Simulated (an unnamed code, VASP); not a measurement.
# Two plane-wave programs on PbSe

```xyz
2
Lattice="0.0000 3.0887 3.0887 3.0887 0.0000 3.0887 3.0887 3.0887 0.0000" Properties=species:S:1:pos:R:3 pbc="T T T"
Pb    0.0000    0.0000    0.0000
Se    3.0887    3.0887    3.0887
```

Alike in both runs: task single point; functional PBE0; k mesh 6 × 6 × 6; no spin polarisation.

|  | VASP | unnamed code |
| --- | --- | --- |
| version | VASP 6.6.1 | unnamed code |
| potentials or method | VASP PAW PBE potentials, release 64 (Pb_d, Se) | plane waves, PAW |
| plane-wave cutoff (eV) | 520 | 420 |
| occupations | gaussian, width 0.01 eV | fixed |
| valence electrons in the cell | 20 | 30 |

```tsv
	VASP	unnamed code	unnamed code less VASP
gap on the k mesh at the Fermi level (eV)	1.39	1.34	-0.047
pressure (GPa)	-0.3	-0.1	+0.15
```

VASP's potentials hold 20 valence electrons a cell and the unnamed code's 30, so a difference there can come from the potentials and not from the codes. The unnamed code's warnings: stress exchange threshold loose, stress scf threshold loose.

Neither program's run includes spin-orbit coupling.

How long it took:

- unnamed code: 87 s of wall time on 2 threads of an Arm Neoverse V1, started by `dft run input.yaml --threads 2 --pin off --max-ram 2211MiB --backend cpu --events-out ev --progress --plain --runs-dir out`.

Each run was timed once on a shared host, so it is rough. A run may also have computed things that aren't shown. The unnamed code was a development build. These times show the scale of the cost.
